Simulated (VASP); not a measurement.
Here is a VASP 6.6.1 calculation.

The input INCAR:

```
ALGO = Normal ; EDIFF = 1E-6
ENCUT = 600 ; GGA = PE
GGA_COMPAT = False ; ISIF = 2
ISMEAR = 0 ; LASPH = True
LCHARG = False ; LMAXMIX = 6
LREAL = False ; LWAVE = False
NBANDS = 33 ; NELM = 200
PREC = Accurate ; SIGMA = 0.1
```

The input KPOINTS:

```
k-points
0
Gamma
  4 4 4
```

The input POSCAR:

```
HoAuF4
1.0
    3.8211562439      0.0000000000      0.0000000000
    0.0000000000      3.8211562439      0.0000000000
    0.0000000000      0.0000000000      6.1705606817
Ho Au F
1 1 4
Direct
    0.5000000000      0.5000000000      0.5000000000
    0.0000000000      0.0000000000      0.0000000000
    0.5000000000      0.0000000000      0.7028352524
    0.0000000000      0.5000000000      0.2971647476
    0.5000000000      0.0000000000      0.2971647476
    0.0000000000      0.5000000000      0.7028352524
```

Potentials or basis: VASP PAW PBE potentials, release 64 (Ho_3, Au, F), 4f in core.

The run is started by

```console
$ cat potpaw_PBE.64/Ho_3/POTCAR potpaw_PBE.64/Au/POTCAR potpaw_PBE.64/F/POTCAR > POTCAR
$ mpirun -np 1 vasp_std > vasp.out
```

Task: What does it give for the pressure?

Result: 0.4 GPa.

Task: Predict the largest force.

Result: 0.062 eV/Å.

Stress tensor (GPa, compression positive):
```
0.50 0.00 0.00
0.00 0.50 0.00
0.00 0.00 0.31
```

Caveat: spin-orbit coupling is left out, which moves the levels of the heavy elements; the 4f electrons are frozen in the core, so they carry no moment and show no levels. Spin polarisation is off, so any magnetic state and its effect on volume and gap are missing.

The PBE single point behind this (6 atoms in its input) took 56 s (wall time) on one MPI rank of Intel Xeon 6975P-C (Granite Rapids). The host was shared with other jobs.
